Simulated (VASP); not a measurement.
# MgO (Fm-3m) in VASP: further runs

Runs on MgO. Level: LDA. Tasks: single point, relaxation of cell and atoms.

Program: VASP 6.6.1. These are calculated values, not measurements. Logs are shortened: lines on timing, memory, paths and dates and some standing lists are left out, and cuts for length are marked.

## 1. The cell of the first run

It takes space group Fm-3m (No. 225, cubic). Conventional cell: a = 4.163 Å, b = 4.163 Å, c = 4.163 Å, α = 90.00°, β = 90.00°, γ = 90.00°. Mg (site symmetry m-3m) has 6 O at 2.08 Å within 2.8 Å. Within 2.8 Å of O (site symmetry m-3m) lie 6 Mg at 2.08 Å.

## 2. Single point, LDA

INCAR reads:

```
SYSTEM = MgO
PREC = Accurate
ENCUT = 600
EDIFF = 1E-6
ISMEAR = 0
SIGMA = 0.1
LREAL = .FALSE.
LASPH = .TRUE.
NELM = 120
ALGO = Normal
ISIF = 2
LWAVE = .FALSE.
LCHARG = .FALSE.
GGA = CA
NBANDS = 11
GGA_COMPAT = .FALSE.
```

KPOINTS reads:

```
regular mesh
0
G
  8 8 8
  0 0 0
```

POSCAR reads:

```
MgO
1.0
    0.0000000000      2.0816499855      2.0816499855
    2.0816499855      0.0000000000      2.0816499855
    2.0816499855      2.0816499855      0.0000000000
Mg O
1 1
Direct
    0.0000000000      0.0000000000      0.0000000000
    0.5000000000      0.5000000000      0.5000000000
```

Potentials or basis: VASP PAW LDA potentials, release 64 (Mg, O).

Run with:

```bash
cat potpaw_LDA.64/Mg/POTCAR potpaw_LDA.64/O/POTCAR > POTCAR
mpirun -np 1 vasp_std > vasp.out
```

OUTCAR:

```text
SYSTEM = MgO
   PREC = Accurate
   ENCUT = 600
   EDIFF = 1E-6
   ISMEAR = 0
   LREAL = .FALSE.
   LASPH = .TRUE.
   NELM = 120
   ISIF = 2
   GGA = CA

 ion  position               nearest neighbor table
   1  0.000  0.000  0.000-   2 2.08   2 2.08   2 2.08   2 2.08   2 2.08   2 2.08
   2  0.500  0.500  0.500-   1 2.08   1 2.08   1 2.08   1 2.08   1 2.08   1 2.08

  LATTYP: Found a face centered cubic cell.
 ALAT       =     4.1632999710

  Lattice vectors:

 A1 = (   0.0000000000,   2.0816499855,   2.0816499855)
 A2 = (   2.0816499855,   0.0000000000,   2.0816499855)
 A3 = (   2.0816499855,   2.0816499855,   0.0000000000)

Analysis of symmetry for initial positions (statically):
=====================================================================
 Subroutine PRICEL returns:
 Original cell was already a primitive cell.

 Routine SETGRP: Setting up the symmetry group for a
 face centered cubic supercell.

 Subroutine GETGRP returns: Found 48 space group operations
 (whereof 48 operations were pure point group operations)
 out of a pool of 48 trial point group operations.

The static configuration has the point symmetry O_h .

Analysis of symmetry for dynamics (positions and initial velocities):
=====================================================================
 Subroutine PRICEL returns:
 Original cell was already a primitive cell.

 Routine SETGRP: Setting up the symmetry group for a
 face centered cubic supercell.

 Subroutine GETGRP returns: Found 48 space group operations
 (whereof 48 operations were pure point group operations)
 out of a pool of 48 trial point group operations.

The dynamic configuration has the point symmetry O_h .

 Subroutine INISYM returns: Found 48 space group operations
 (whereof 48 operations are pure point group operations),
 and found     1 'primitive' translations

----------------------------------------------------------------------------------------

                                     Primitive cell

  volume of cell :      18.0407

  direct lattice vectors                    reciprocal lattice vectors
     0.000000000  2.081649985  2.081649985    -0.240194078  0.240194078  0.240194078
     2.081649985  0.000000000  2.081649985     0.240194078 -0.240194078  0.240194078
     2.081649985  2.081649985  0.000000000     0.240194078  0.240194078 -0.240194078

  length of vectors
     2.943897642  2.943897642  2.943897642     0.416028348  0.416028348  0.416028348

  position of ions in fractional coordinates (direct lattice)
     0.000000000  0.000000000  0.000000000
     0.500000000  0.500000000  0.500000000

  ion indices of the primitive-cell ions
   primitive index   ion index
                 1           1
                 2           2

----------------------------------------------------------------------------------------

 KPOINTS: regular mesh

Automatic generation of k-mesh.
 Grid dimensions read from file:
 generate k-points for:    8    8    8

 Generating k-lattice:

  Cartesian coordinates                     Fractional coordinates (reciprocal lattice)
    -0.030024260  0.030024260  0.030024260     0.125000000  0.000000000  0.000000000
     0.030024260 -0.030024260  0.030024260     0.000000000  0.125000000  0.000000000
     0.030024260  0.030024260 -0.030024260     0.000000000  0.000000000  0.125000000

  Length of vectors
     0.052003543  0.052003543  0.052003543

  Shift w.r.t. Gamma in fractional coordinates (k-lattice)
     0.000000000  0.000000000  0.000000000

 Subroutine IBZKPT returns following result:
 ===========================================

 Found     29 irreducible k-points:

 Following reciprocal coordinates:
            Coordinates               Weight
  0.000000  0.000000  0.000000      1.000000
  0.125000  0.000000  0.000000      8.000000
  0.250000  0.000000  0.000000      8.000000
  0.375000  0.000000  0.000000      8.000000
  0.500000  0.000000  0.000000      4.000000
  0.125000  0.125000  0.000000      6.000000
[... 16 lines left out ...]
  0.500000  0.250000  0.125000     48.000000
 -0.375000  0.250000  0.125000     24.000000
 [... further k-points ...]
   k-points           NKPTS =     29   k-points in BZ     NKDIM =     29   number of bands    NBANDS=     11
   number of dos      NEDOS =    301   number of ions     NIONS =      2
   total plane-waves  NPLWV =  13824
   dimension x,y,z NGX =    24 NGY =   24 NGZ =   24
   dimension x,y,z NGXF=    48 NGYF=   48 NGZF=   48
   ions per type =               1   1
   NGX,Y,Z   is equivalent  to a cutoff of  13.55, 13.55, 13.55 a.u.
   NGXF,Y,Z  is equivalent  to a cutoff of  27.11, 27.11, 27.11 a.u.
 SYSTEM =  MgO
   PREC   = accura    normal or accurate (medium, high low for compatibility)
   ISTART =      0    job   : 0-new  1-cont  2-samecut
   ICHARG =      2    charge: 1-file 2-atom 10-const
   ISPIN  =      1    spin polarized calculation?
   LNONCOLLINEAR =      F non collinear calculations
   LSORBIT =      F    spin-orbit coupling
   LASPH  =      T    aspherical Exc in radial PAW
   ENCUT  =  600.0 eV  44.10 Ry    6.64 a.u.   5.88  5.88  5.88*2*pi/ulx,y,z
   NELM   =    120;   NELMIN=  2; NELMDL= -5     # of ELM steps
   EDIFF  = 0.1E-05   stopping-criterion for ELM
   LREAL  =      F    real-space projection
   EDIFFG = 0.1E-04   stopping-criterion for IOM
   NSW    =      0    number of steps for IOM
   IBRION =     -1    ionic relax: 0-MD 1-quasi-New 2-CG
   NFREE  =      0    steps in history (QN), initial steepest desc. (CG)
   ISIF   =      2    stress and relaxation
   ISYM   =      2    0-nonsym 1-usesym 2-fastsym
   POTIM  = 0.5000    time-step for ionic-motion
   TEBEG  =    0.0;   TEEND  =   0.0 temperature during run
   PSTRESS=    0.0 pullay stress
   NELECT =       8.0000    total number of electrons
   NUPDOWN=      -1.0000    fix difference up-down
   EMIN   =  10.00;   EMAX   =-10.00  energy-range for DOS
   EFERMI =   0.00;   METHOD = LEGACY
   ISMEAR =     0;   SIGMA  =   0.10  broadening in eV -4-tet -1-fermi 0-gaus
   EFERMI_NEDOS =   21; number of points for ismear=-14 and -15
   IALGO  =     38    algorithm
   IMIX   =      4    mixing-type and parameters
     AMIX     =   0.40;   BMIX     =  1.00
     AMIX_MAG =   1.60;   BMIX_MAG =  1.00
  volume/ion in A,a.u.               =       9.02        60.87
  Fermi-wavevector in a.u.,A,eV,Ry     =   1.248400  2.359134 21.204717  1.558503
  Thomas-Fermi vector in A             =   2.382488
   LORBIT       =      0    0 simple, 1 ext, 2 COOP (PROOUT), +10 PAW based schemes
   GGA     = CA    functional components
   LHFCALC =     F    Hartree Fock is set to
   AEXX    =    0.0000 exact exchange contribution
   IVDW    =     0    specifies the selected vdW correction
   LEPSILON=     F    determine dielectric tensor
   LRPA    =     F    only Hartree local field effects (RPA)
 non-spin polarized calculation
 Gauss-broadening in eV      SIGMA  =   0.10
  energy-cutoff  :      600.00
  volume of cell :       18.04
 maximum number of plane-waves:       620
   NGX = 11   NGY = 11   NGZ = 11

 number of electron       8.0000001 magnetization

 Free energy of the ion-electron system (eV)
  ---------------------------------------------------
  ext. energy  EPLUGINS =         0.00000000
  ---------------------------------------------------
  free energy    TOTEN  =       -13.44760514 eV

  energy without entropy =      -13.44760514  energy(sigma->0) =      -13.44760514

 E-fermi :   3.6452     XC(G=0): -11.7613

 val. band max:        3.1483494772   @ k =   0.0000   0.0000   0.0000
 cond. band min:       8.1545675897   @ k =   0.0000   0.0000   0.0000
 fundamental gap:      5.0062181125
 Fermi energy:         3.6452310978

 k-point     1 :       0.0000    0.0000    0.0000
  band No.  band energies     occupation
      1     -14.0397      2.00000
      2       3.1483      2.00000
      3       3.1483      2.00000
      4       3.1483      2.00000
      5       8.1546      0.00000
      6      18.8658      0.00000
      7      18.8658      0.00000
      8      18.8658      0.00000
      9      22.9825      0.00000
     10      24.6698      0.00000
     11      24.6698      0.00000

 k-point     2 :       0.1250    0.0000    0.0000
  band No.  band energies     occupation
      1     -13.8593      2.00000
      2       2.1705      2.00000
      3       3.0366      2.00000
      4       3.0366      2.00000
      5       9.0549      0.00000
      6      17.2048      0.00000
      7      19.2447      0.00000
      8      19.2447      0.00000
      9      23.7310      0.00000
     10      23.7310      0.00000
     11      25.1992      0.00000

 k-point     3 :       0.2500    0.0000    0.0000
  band No.  band energies     occupation
      1     -13.3867      2.00000
      2       0.3868      2.00000
      3       2.7792      2.00000
      4       2.7792      2.00000
      5      10.4504      0.00000
      6      15.7215      0.00000
      7      19.7972      0.00000
      8      19.7972      0.00000
      9      23.3375      0.00000
     10      23.3375      0.00000
     11      25.3694      0.00000

 k-point     4 :       0.3750    0.0000    0.0000
  band No.  band energies     occupation
      1     -12.8461      2.00000
      2      -1.1141      2.00000
      3       2.5377      2.00000
      4       2.5377      2.00000
      5      11.0548      0.00000
      6      15.6573      0.00000
      7      19.6666      0.00000
      8      19.6666      0.00000
      9      24.5586      0.00000
     10      24.6657      0.00000
     11      24.6657      0.00000
[... 239 lines left out ...]
 k-point    22 :       0.3750    0.2500    0.1250
  band No.  band energies     occupation
      1     -13.0468      2.00000
      2       0.0092      2.00000
      3       1.9223      2.00000
      4       2.4884      2.00000
      5      11.8720      0.00000
      6      14.5551      0.00000
      7      18.3157      0.00000
      8      20.7867      0.00000
      9      21.2942      0.00000
     10      25.6758      0.00000
     11      29.1893      0.00000

 k-point    23 :       0.5000    0.2500    0.1250
  band No.  band energies     occupation
      1     -12.6195      2.00000
      2      -0.7402      2.00000
      3       1.3134      2.00000
      4       2.2198      2.00000
      5      12.7797      0.00000
      6      14.8436      0.00000
      7      17.1591      0.00000
      8      20.4034      0.00000
      9      22.9167      0.00000
     10      25.6892      0.00000
     11      29.3719      0.00000

 k-point    24 :      -0.3750    0.2500    0.1250
  band No.  band energies     occupation
      1     -12.4275      2.00000
      2      -1.0652      2.00000
      3       1.0962      2.00000
      4       2.0938      2.00000
      5      12.8955      0.00000
      6      15.4747      0.00000
      7      16.7217      0.00000
      8      20.1627      0.00000
      9      23.8118      0.00000
     10      25.3509      0.00000
     11      29.4946      0.00000

 [... further k-points ...]

------------------------ aborting loop because EDIFF is reached ----------------------------------------

  FORCE on cell =-STRESS in cart. coord.  units (eV):
  Direction    XX          YY          ZZ          XY          YZ          ZX
  --------------------------------------------------------------------------------------
  -------------------------------------------------------------------------------------
  Total       -0.2768599     -0.2768599     -0.2768599     -0.0000000      0.0000000     -0.0000000
  in kB      -24.5876771    -24.5876771    -24.5876771     -0.0000000      0.0000000     -0.0000000
  external PRESSURE =     -24.5876771 kB  Pullay stress =       0.0000000 kB

 VOLUME and BASIS-vectors are now :
 -----------------------------------------------------------------------------
  energy-cutoff  :      600.00
  volume of cell :       18.04
      direct lattice vectors                 reciprocal lattice vectors
     0.000000000  2.081649985  2.081649985    -0.240194078  0.240194078  0.240194078
     2.081649985  0.000000000  2.081649985     0.240194078 -0.240194078  0.240194078
     2.081649985  2.081649985  0.000000000     0.240194078  0.240194078 -0.240194078

 POSITION                                       TOTAL-FORCE (eV/Angst)
 -----------------------------------------------------------------------------------
      0.00000      0.00000      0.00000        -0.000000     -0.000000      0.000000
      2.08165      2.08165      2.08165         0.000000      0.000000     -0.000000
 -----------------------------------------------------------------------------------
    total drift:                               -0.000000     -0.000000      0.000000

  FREE ENERGIE OF THE ION-ELECTRON SYSTEM (eV)
  ---------------------------------------------------
  free  energy   TOTEN  =       -13.4476051358 eV

  energy  without entropy=      -13.4476051358  energy(sigma->0) =      -13.44760514
```

Run time: 4.4 s. Hardware: 1 thread of Intel Xeon (Emerald Rapids), shared host; peak memory 0.13 GiB.

Results:

- Free energy: -13.4476 eV
- Pressure: -2.5 GPa
- Band gap on the k mesh: 5.01 eV

Levels at points of the mesh, in eV from the valence-band top:
```csv
k point,band 1,band 2,band 3,band 4,band 5,band 6,band 7,band 8,band 9
"(0.00, 0.00, 0.00)",-17.19,0.00,0.00,0.00,5.01,15.72,15.72,15.72,19.83
"(0.50, 0.00, 0.00)",-15.74,-4.86,-0.71,-0.71,7.96,12.79,16.36,16.36,21.08
"(0.50, 0.50, 0.00)",-15.46,-4.30,-1.42,-1.42,8.92,10.09,13.26,19.17,19.17
```

## 3. Relaxation of cell and atoms, LDA

INCAR reads:

```
SYSTEM = MgO
ALGO     = Normal         ! electronic algorithm
EDIFF    = 1E-7           ! SCF threshold, eV
EDIFFG   = -0.002         ! ionic threshold
ENCUT    = 600            ! plane-wave cutoff, eV
GGA_COMPAT= .False.      
IBRION   = 2              ! ionic algorithm
ISIF     = 3              ! what is computed and relaxed
ISMEAR   = 0              ! smearing method
LASPH    = .True.         ! aspherical terms in the spheres
LCHARG   = .False.        ! write CHGCAR
LREAL    = .False.        ! projectors in reciprocal space
LWAVE    = .False.        ! write WAVECAR
NELM     = 120            ! most SCF steps
NELMIN   = 4            
NSW      = 100            ! ionic steps
PREC     = Accurate       ! precision mode
SIGMA    = 0.02           ! smearing width, eV
```

KPOINTS reads:

```
k-points
0
Gamma
  8 8 8
  0 0 0
```

POSCAR is that of step 2.

Potentials or basis: VASP PAW LDA potentials, release 64 (Mg, O).

Run with:

```bash
cat potpaw_LDA.64/Mg/POTCAR potpaw_LDA.64/O/POTCAR > POTCAR
mpirun -np 1 vasp_std > vasp.out
```

It took 7.9 s on 1 thread of Intel Xeon 8481C, shared host; peak memory 0.13 GiB.

Results (log left out):

```
Free energy                           : -13.4496 eV
Relaxed volume                        : 8.89 Å³/atom
Relaxed cell                          : a = 2.930 Å, b = 2.930 Å, c = 2.930 Å, α = 60.00°, β = 60.00°, γ = 60.00°
Space group after relaxing (to 0.1 Å) : Fm-3m (No. 225)
Energy gained by relaxing             : 1.0 meV/atom
Ionic steps                           : 3
Pressure after relaxing               : 0.0 GPa
Band gap on the k mesh                : 5.15 eV
```

Step by step:
```csv
step,energy change (eV),largest force (eV/Å),pressure (GPa),volume (Å³)
1,0.0000,0.0000,-2.46,18.04
2,-0.0016,0.0000,1.07,17.68
3,-0.0020,0.0000,0.00,17.79
```

Final structure:
```
Mg O
1.0
     0.00000    2.07184    2.07184
     2.07184    0.00000    2.07184
     2.07184    2.07184    0.00000
Mg O
1 1
Direct
  0.00000 0.00000 0.00000
  0.50000 0.50000 0.50000
```

Levels at points of the mesh, in eV from the valence-band top:
```tsv
k point	band 1	band 2	band 3	band 4	band 5	band 6	band 7	band 8
(0.00, 0.00, 0.00)	-17.27	0.00	0.00	0.00	5.15	15.79	15.79	15.79
(0.50, 0.00, 0.00)	-15.78	-4.92	-0.72	-0.72	8.05	12.96	16.51	16.51
(0.50, 0.50, 0.00)	-15.49	-4.36	-1.44	-1.44	8.93	10.24	13.42	19.38
```
